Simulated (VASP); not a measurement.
# TaAlMo3 (Pm-3m) in VASP: a series of runs

Runs on TaAlMo3. Level: PBE. Tasks: single point.

All numbers are computed with VASP 6.6.1; they aren't measurements. Logs are shortened: lines on timing, memory, paths and dates and some standing lists are left out, and cuts for length are marked.

## Step 1: The cell of the first run

The structure is cubic, space group Pm-3m (No. 221). Conventional cell: a = 4.510 Å, b = 4.510 Å, c = 4.510 Å, α = 90.00°, β = 90.00°, γ = 90.00°. Within 4.2 Å of Ta (site symmetry m-3m) lie 12 Mo at 3.19 Å and 8 Al at 3.91 Å. Within 3.0 Å of Al (site symmetry m-3m) lie 6 Mo at 2.26 Å. Within 3.0 Å of Mo (site symmetry 4/mmm) lie 2 Al at 2.26 Å.

The cell was generated, and may not be a known phase.

## Step 2: Single point, PBE

File INCAR:

```
SYSTEM = TaAlMo3
PREC = Accurate
ENCUT = 520
EDIFF = 1E-6
ISMEAR = 0
SIGMA = 0.1
LREAL = .False.
LASPH = .True.
NELM = 60
ALGO = Fast
ISIF = 2
LWAVE = .False.
LCHARG = .False.
GGA = PE
NBANDS = 36
```

File KPOINTS:

```
regular mesh
0
Gamma
  4 4 4
  0 0 0
```

File POSCAR:

```
TaAlMo3
1.0
    4.5104731574      0.0000000000      0.0000000000
    0.0000000000      4.5104731574      0.0000000000
    0.0000000000      0.0000000000      4.5104731574
Ta Al Mo
1 1 3
Direct
    0.0000000000      0.0000000000      0.0000000000
    0.5000000000      0.5000000000      0.5000000000
    0.0000000000      0.5000000000      0.5000000000
    0.5000000000      0.0000000000      0.5000000000
    0.5000000000      0.5000000000      0.0000000000
```

Potentials or basis: VASP PAW PBE potentials, release 64 (Ta_pv, Al, Mo_sv).

Command:

```bash
> cat potpaw_PBE.64/Ta_pv/POTCAR potpaw_PBE.64/Al/POTCAR potpaw_PBE.64/Mo_sv/POTCAR > POTCAR
> mpirun -np 1 vasp_std > vasp.out
```

OUTCAR:

```text
SYSTEM = TaAlMo3
   PREC = Accurate
   ENCUT = 520
   EDIFF = 1E-6
   ISMEAR = 0
   LREAL = .False.
   LASPH = .True.
   NELM = 60
   ISIF = 2
   GGA = PE

 ion  position               nearest neighbor table
   1  0.000  0.000  0.000-   3 3.19   4 3.19   5 3.19   3 3.19   4 3.19   3 3.19   5 3.19   3 3.19
                             4 3.19   5 3.19   4 3.19   5 3.19
   2  0.500  0.500  0.500-   3 2.26   4 2.26   5 2.26   5 2.26   4 2.26   3 2.26
   3  0.000  0.500  0.500-   2 2.26   2 2.26   4 3.19   5 3.19   1 3.19   5 3.19   1 3.19   4 3.19
                             1 3.19   1 3.19   4 3.19   5 3.19   5 3.19   4 3.19
   4  0.500  0.000  0.500-   2 2.26   2 2.26   3 3.19   5 3.19   1 3.19   5 3.19   1 3.19   3 3.19
                             5 3.19   5 3.19   1 3.19   3 3.19   1 3.19   3 3.19
   5  0.500  0.500  0.000-   2 2.26   2 2.26   3 3.19   4 3.19   1 3.19   3 3.19   4 3.19   1 3.19
                             4 3.19   4 3.19   1 3.19   3 3.19   3 3.19   1 3.19

  LATTYP: Found a simple cubic cell.
 ALAT       =     4.5104731574

  Lattice vectors:

 A1 = (   4.5104731574,   0.0000000000,   0.0000000000)
 A2 = (   0.0000000000,   4.5104731574,   0.0000000000)
 A3 = (   0.0000000000,   0.0000000000,   4.5104731574)

Analysis of symmetry for initial positions (statically):
=====================================================================
 Subroutine PRICEL returns:
 Original cell was already a primitive cell.

 Routine SETGRP: Setting up the symmetry group for a
 simple cubic supercell.

 Subroutine GETGRP returns: Found 48 space group operations
 (whereof 48 operations were pure point group operations)
 out of a pool of 48 trial point group operations.

The static configuration has the point symmetry O_h .

Analysis of symmetry for dynamics (positions and initial velocities):
=====================================================================
 Subroutine PRICEL returns:
 Original cell was already a primitive cell.

 Routine SETGRP: Setting up the symmetry group for a
 simple cubic supercell.

 Subroutine GETGRP returns: Found 48 space group operations
 (whereof 48 operations were pure point group operations)
 out of a pool of 48 trial point group operations.

The dynamic configuration has the point symmetry O_h .

 Subroutine INISYM returns: Found 48 space group operations
 (whereof 48 operations are pure point group operations),
 and found     1 'primitive' translations

----------------------------------------------------------------------------------------

                                     Primitive cell

  volume of cell :      91.7627

  direct lattice vectors                    reciprocal lattice vectors
     4.510473157  0.000000000  0.000000000     0.221706230  0.000000000  0.000000000
     0.000000000  4.510473157  0.000000000     0.000000000  0.221706230  0.000000000
     0.000000000  0.000000000  4.510473157     0.000000000  0.000000000  0.221706230

  length of vectors
     4.510473157  4.510473157  4.510473157     0.221706230  0.221706230  0.221706230

  position of ions in fractional coordinates (direct lattice)
     0.000000000  0.000000000  0.000000000
     0.500000000  0.500000000  0.500000000
     0.000000000  0.500000000  0.500000000
     0.500000000  0.000000000  0.500000000
     0.500000000  0.500000000  0.000000000

  ion indices of the primitive-cell ions
   primitive index   ion index
                 1           1
                 2           2
                 3           3
                 4           4
                 5           5

----------------------------------------------------------------------------------------

 KPOINTS: regular mesh

Automatic generation of k-mesh.
 Grid dimensions read from file:
 generate k-points for:    4    4    4

 Generating k-lattice:

  Cartesian coordinates                     Fractional coordinates (reciprocal lattice)
     0.055426558  0.000000000  0.000000000     0.250000000  0.000000000  0.000000000
     0.000000000  0.055426558  0.000000000     0.000000000  0.250000000  0.000000000
     0.000000000  0.000000000  0.055426558     0.000000000  0.000000000  0.250000000

  Length of vectors
     0.055426558  0.055426558  0.055426558

  Shift w.r.t. Gamma in fractional coordinates (k-lattice)
     0.000000000  0.000000000  0.000000000

 Subroutine IBZKPT returns following result:
 ===========================================

 Found     10 irreducible k-points:

 Following reciprocal coordinates:
            Coordinates               Weight
  0.000000  0.000000  0.000000      1.000000
  0.250000  0.000000  0.000000      6.000000
  0.500000  0.000000  0.000000      3.000000
  0.250000  0.250000  0.000000     12.000000
  0.500000  0.250000  0.000000     12.000000
  0.500000  0.500000  0.000000      3.000000
  0.250000  0.250000  0.250000      8.000000
  0.500000  0.250000  0.250000     12.000000
  0.500000  0.500000  0.250000      6.000000
  0.500000  0.500000  0.500000      1.000000
   k-points           NKPTS =     10   k-points in BZ     NKDIM =     10   number of bands    NBANDS=     36
   number of dos      NEDOS =    301   number of ions     NIONS =      5
   total plane-waves  NPLWV =  46656
   dimension x,y,z NGX =    36 NGY =   36 NGZ =   36
   dimension x,y,z NGXF=    72 NGYF=   72 NGZF=   72
   ions per type =               1   1   3
   NGX,Y,Z   is equivalent  to a cutoff of  13.27, 13.27, 13.27 a.u.
   NGXF,Y,Z  is equivalent  to a cutoff of  26.54, 26.54, 26.54 a.u.
 SYSTEM =  TaAlMo3
   PREC   = accura    normal or accurate (medium, high low for compatibility)
   ISTART =      0    job   : 0-new  1-cont  2-samecut
   ICHARG =      2    charge: 1-file 2-atom 10-const
   ISPIN  =      1    spin polarized calculation?
   LNONCOLLINEAR =      F non collinear calculations
   LSORBIT =      F    spin-orbit coupling
   LASPH  =      T    aspherical Exc in radial PAW
   ENCUT  =  520.0 eV  38.22 Ry    6.18 a.u.   8.39  8.39  8.39*2*pi/ulx,y,z
   NELM   =     60;   NELMIN=  2; NELMDL= -5     # of ELM steps
   EDIFF  = 0.1E-05   stopping-criterion for ELM
   LREAL  =      F    real-space projection
   EDIFFG = 0.1E-04   stopping-criterion for IOM
   NSW    =      0    number of steps for IOM
   IBRION =     -1    ionic relax: 0-MD 1-quasi-New 2-CG
   NFREE  =      0    steps in history (QN), initial steepest desc. (CG)
   ISIF   =      2    stress and relaxation
   ISYM   =      2    0-nonsym 1-usesym 2-fastsym
   POTIM  = 0.5000    time-step for ionic-motion
   TEBEG  =    0.0;   TEEND  =   0.0 temperature during run
   PSTRESS=    0.0 pullay stress
   NELECT =      56.0000    total number of electrons
   NUPDOWN=      -1.0000    fix difference up-down
   EMIN   =  10.00;   EMAX   =-10.00  energy-range for DOS
   EFERMI =   0.00;   METHOD = LEGACY
   ISMEAR =     0;   SIGMA  =   0.10  broadening in eV -4-tet -1-fermi 0-gaus
   EFERMI_NEDOS =   21; number of points for ismear=-14 and -15
   IALGO  =     68    algorithm
   IMIX   =      4    mixing-type and parameters
     AMIX     =   0.40;   BMIX     =  1.00
     AMIX_MAG =   1.60;   BMIX_MAG =  1.00
  volume/ion in A,a.u.               =      18.35       123.85
  Fermi-wavevector in a.u.,A,eV,Ry     =   1.388616  2.624103 26.235482  1.928254
  Thomas-Fermi vector in A             =   2.512725
   LORBIT       =      0    0 simple, 1 ext, 2 COOP (PROOUT), +10 PAW based schemes
   GGA     = PE    functional components
   LHFCALC =     F    Hartree Fock is set to
   AEXX    =    0.0000 exact exchange contribution
   IVDW    =     0    specifies the selected vdW correction
   LEPSILON=     F    determine dielectric tensor
   LRPA    =     F    only Hartree local field effects (RPA)
 non-spin polarized calculation
 RMM-DIIS sequential band-by-band and
 Gauss-broadening in eV      SIGMA  =   0.10
  energy-cutoff  :      520.00
  volume of cell :       91.76
 maximum number of plane-waves:      2517
 NGX is ok and might be reduce to    36

 number of electron      56.0000011 magnetization

 Free energy of the ion-electron system (eV)
  ---------------------------------------------------
  ext. energy  EPLUGINS =         0.00000000
  ---------------------------------------------------
  free energy    TOTEN  =       -41.52045453 eV

  energy without entropy =      -41.49690966  energy(sigma->0) =      -41.50868210

 E-fermi :   7.9703     XC(G=0): -11.8905

 val. band max:        7.9002400096   @ k =   0.5000   0.0000   0.0000
 cond. band min:       7.9874925830   @ k =   0.2500   0.2500   0.0000
 fundamental gap:      0.0872525734
 Fermi energy:         7.9703054589

 k-point     1 :       0.0000    0.0000    0.0000
  band No.  band energies     occupation
      1     -52.6407      2.00000
      2     -52.5881      2.00000
      3     -52.5881      2.00000
      4     -27.0221      2.00000
      5     -27.0221      2.00000
      6     -27.0221      2.00000
[... 28 lines left out ...]
     35      10.8114      0.00000
     36      10.8114      0.00000

 k-point     2 :       0.2500    0.0000    0.0000
  band No.  band energies     occupation
      1     -52.6338      2.00000
      2     -52.5944      2.00000
      3     -52.5881      2.00000
      4     -26.9920      2.00000
      5     -26.9920      2.00000
      6     -26.9774      2.00000
[... 28 lines left out ...]
     35      10.6399      0.00000
     36      10.6503      0.00000

 k-point     3 :       0.5000    0.0000    0.0000
  band No.  band energies     occupation
      1     -52.6232      2.00000
      2     -52.6045      2.00000
      3     -52.5880      2.00000
      4     -26.9471      2.00000
      5     -26.9471      2.00000
      6     -26.9183      2.00000
[... 28 lines left out ...]
     35      10.5125      0.00000
     36      10.6414      0.00000
[... 196 lines left out ...]
 k-point     9 :       0.5000    0.5000    0.2500
  band No.  band energies     occupation
      1     -52.6049      2.00000
      2     -52.6043      2.00000
      3     -52.6043      2.00000
      4     -27.0389      2.00000
      5     -27.0056      2.00000
      6     -27.0056      2.00000
[... 28 lines left out ...]
     35      10.9208      0.00000
     36      11.0100      0.00000

 k-point    10 :       0.5000    0.5000    0.5000
  band No.  band energies     occupation
      1     -52.6043      2.00000
      2     -52.6043      2.00000
      3     -52.6043      2.00000
      4     -27.0926      2.00000
      5     -27.0385      2.00000
      6     -27.0385      2.00000
[... 28 lines left out ...]
     35      10.6655      0.00000
     36      10.6656      0.00000

------------------------ aborting loop because EDIFF is reached ----------------------------------------

  FORCE on cell =-STRESS in cart. coord.  units (eV):
  Direction    XX          YY          ZZ          XY          YZ          ZX
  --------------------------------------------------------------------------------------
  -------------------------------------------------------------------------------------
  Total        0.1990727      0.1990727      0.1990727      0.0000000     -0.0000000     -0.0000000
  in kB        3.4758090      3.4758090      3.4758090      0.0000000     -0.0000000     -0.0000000
  external PRESSURE =       3.4758090 kB  Pullay stress =       0.0000000 kB

 VOLUME and BASIS-vectors are now :
 -----------------------------------------------------------------------------
  energy-cutoff  :      520.00
  volume of cell :       91.76
      direct lattice vectors                 reciprocal lattice vectors
     4.510473157  0.000000000  0.000000000     0.221706230  0.000000000  0.000000000
     0.000000000  4.510473157  0.000000000     0.000000000  0.221706230  0.000000000
     0.000000000  0.000000000  4.510473157     0.000000000  0.000000000  0.221706230

 POSITION                                       TOTAL-FORCE (eV/Angst)
 -----------------------------------------------------------------------------------
      0.00000      0.00000      0.00000         0.000000      0.000000      0.000000
      2.25524      2.25524      2.25524         0.000000      0.000000      0.000000
      0.00000      2.25524      2.25524         0.000000      0.000000      0.000000
      2.25524      0.00000      2.25524         0.000000      0.000000      0.000000
      2.25524      2.25524      0.00000         0.000000      0.000000      0.000000
 -----------------------------------------------------------------------------------
    total drift:                                0.000000      0.000000      0.000000

  FREE ENERGIE OF THE ION-ELECTRON SYSTEM (eV)
  ---------------------------------------------------
  free  energy   TOTEN  =       -41.5204545306 eV

  energy  without entropy=      -41.4969096618  energy(sigma->0) =      -41.50868210
```

Wall time 38 s (1 thread of Intel Xeon Platinum 8488C (Sapphire Rapids), shared host); peak memory 0.21 GiB.

What came out:

- Free energy: -41.5205 eV
- Pressure: 0.3 GPa
- Band gap on the k mesh: zero (bands 28 and 29 overlap by 1.20 eV)

Caveat: spin-orbit coupling is left out, which moves the levels of the heavy elements.

## Step 3: Single point, PBE

File INCAR:

```
SYSTEM = TaAlMo3
PREC     = Accurate       ! precision mode
ENCUT    = 520            ! plane-wave cutoff, eV
EDIFF    = 1E-6           ! SCF threshold, eV
ISMEAR   = 0              ! smearing method
SIGMA    = 0.1            ! smearing width, eV
LREAL    = .FALSE.        ! projectors in reciprocal space
LASPH    = .TRUE.         ! aspherical terms in the spheres
NELM     = 100            ! most SCF steps
ALGO     = Fast           ! electronic algorithm
ISIF     = 2              ! what is computed and relaxed
LWAVE    = .FALSE.        ! write WAVECAR
LCHARG   = .TRUE.         ! write CHGCAR
GGA      = PE             ! functional
LELF     = .TRUE.         ! ELF
LVHAR    = .TRUE.       
NBANDS   = 36             ! bands
```

File KPOINTS:

```
Automatic mesh
0
G
  8 8 8
  0 0 0
```

POSCAR: that of step 2 with these lines changed.

```diff
@@ -2,5 +2,5 @@
 1.0
-    4.5104731574      0.0000000000      0.0000000000
-    0.0000000000      4.5104731574      0.0000000000
-    0.0000000000      0.0000000000      4.5104731574
+    4.5112840123      0.0000000000      0.0000000000
+    0.0000000000      4.5112840123      0.0000000000
+    0.0000000000      0.0000000000      4.5112840123
 Ta Al Mo
```

Potentials or basis: VASP PAW PBE potentials, release 64 (Ta_pv, Al, Mo_sv).

Command:

```bash
> cat potpaw_PBE.64/Ta_pv/POTCAR potpaw_PBE.64/Al/POTCAR potpaw_PBE.64/Mo_sv/POTCAR > POTCAR
> mpirun -np 1 vasp_std > vasp.out
```

Run time: 2.1 min. Hardware: 1 thread of Intel Xeon Platinum 8488C (Sapphire Rapids), shared host; peak memory 0.27 GiB.

It converged, with:

| Item | Value |
| --- | --- |
| Free energy | -41.4906 eV |
| Pressure | 0.2 GPa |
| Band gap on the k mesh | zero (bands 28 and 29 overlap by 1.28 eV) |

Levels at points of the mesh, in eV from the Fermi level:
```
           k point  band 26  band 27  band 28  band 29  band 30  band 31
(0.00, 0.00, 0.00)     0.24     0.24     0.85     0.85     0.85     2.54
(0.50, 0.00, 0.00)    -1.48    -0.05     0.33     0.63     0.63     1.08
(0.50, 0.50, 0.00)    -1.29    -0.63    -0.33    -0.33     0.52     0.87
(0.50, 0.50, 0.50)    -0.59    -0.06    -0.06     0.36     0.36     0.36
```

Caveat: spin-orbit coupling is left out, which moves the levels of the heavy elements.

The gap in the log of VASP goes by the Fermi energy; the results here count the filled bands.